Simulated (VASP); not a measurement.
Set up this calculation in VASP 6.6.1, as the native input.

* Task: single point
* Functional: PBE
* Dispersion: D3(BJ)
* Potentials or basis: VASP PAW PBE potentials, release 64 (Si, O)
* Cutoff: 520 eV
* k mesh: 7 × 4 × 1
* Occupations: gaussian, width 0.05 eV
* Spin: collinear spin, ferromagnetic start
* Starting moments: [0.0, 0.0, 0.0, 0.0, 0.0, 0.0, 0.0, 0.0, 2.0] μB
* Dipole correction: yes
* Further INCAR settings: ALGO = Normal; EDIFF = 1e-06; NBANDS = 33

The structure of Si8O lies in POSCAR:

```
Si8O
1.0
    3.8155170162      0.0000000000      0.0000000000
    0.0000000000      6.3129357571      0.0000000000
    0.0000000000      0.0000000000     21.2318711493
Si O
8 1
Direct
    0.0000000000      0.9369021391      0.1883960190
    0.0000000000      0.5630978609      0.1883960190
    0.5000000000      0.4369021391      0.2402729770
    0.5000000000      0.0630978609      0.2402729770
    0.5000000000      0.9332664458      0.3446595289
    0.5000000000      0.5667335542      0.3446595289
    0.0000000000      0.4266292824      0.3877129383
    0.0000000000      0.0733707176      0.3877129383
    0.0000000000      0.5932959490      0.5290099526
```

These files were run (other wordings do the same):

INCAR

```
SYSTEM = Si8O
PREC     = Accurate       ! precision mode
ENCUT    = 520            ! plane-wave cutoff, eV
EDIFF    = 1E-6           ! SCF threshold, eV
ISMEAR   = 0              ! smearing method
SIGMA    = 0.05           ! smearing width, eV
LREAL    = .False.        ! projectors in reciprocal space
LASPH    = .True.         ! aspherical terms in the spheres
NELM     = 150            ! most SCF steps
ALGO     = Normal         ! electronic algorithm
ISIF     = 2              ! what is computed and relaxed
LWAVE    = .False.        ! write WAVECAR
LCHARG   = .False.        ! write CHGCAR
ISPIN    = 2              ! spin polarisation
MAGMOM   = 0 0 0 0 0 0 0 0 2 ! initial moments
LORBIT   = 11             ! projections on sites
LDIPOL   = .True.       
IDIPOL   = 3            
DIPOL    = 0.5 0.5 0.317
GGA      = PE             ! functional
IVDW     = 12             ! dispersion correction
NBANDS   = 33             ! bands
```

KPOINTS

```
Automatic mesh
0
Gamma
  7 4 1
  0 0 0
```

Potentials or basis: VASP PAW PBE potentials, release 64 (Si, O).

Command:

```bash
$ cat potpaw_PBE.64/Si/POTCAR potpaw_PBE.64/O/POTCAR > POTCAR
$ mpirun -np 1 vasp_std > vasp.out
```

It gave:

The largest force is 1.012 eV/Å. The net moment is 1.68 μB per cell. The site moments are Si -0.04, +0.03, -0.00, +0.00, -0.01, -0.03 (each value once); O +1.34 μB and the valence electrons inside the program's atomic spheres are Si 1.64, 1.67, 1.70, 1.69 (each value once); O 4.59. The dispersion energy per atom is -0.238 eV.

Run time: 13 min on 1 thread of Intel(R) Xeon(R) 6975P-C (Granite Rapids), with other jobs on the host, peak memory 0.85 GiB.
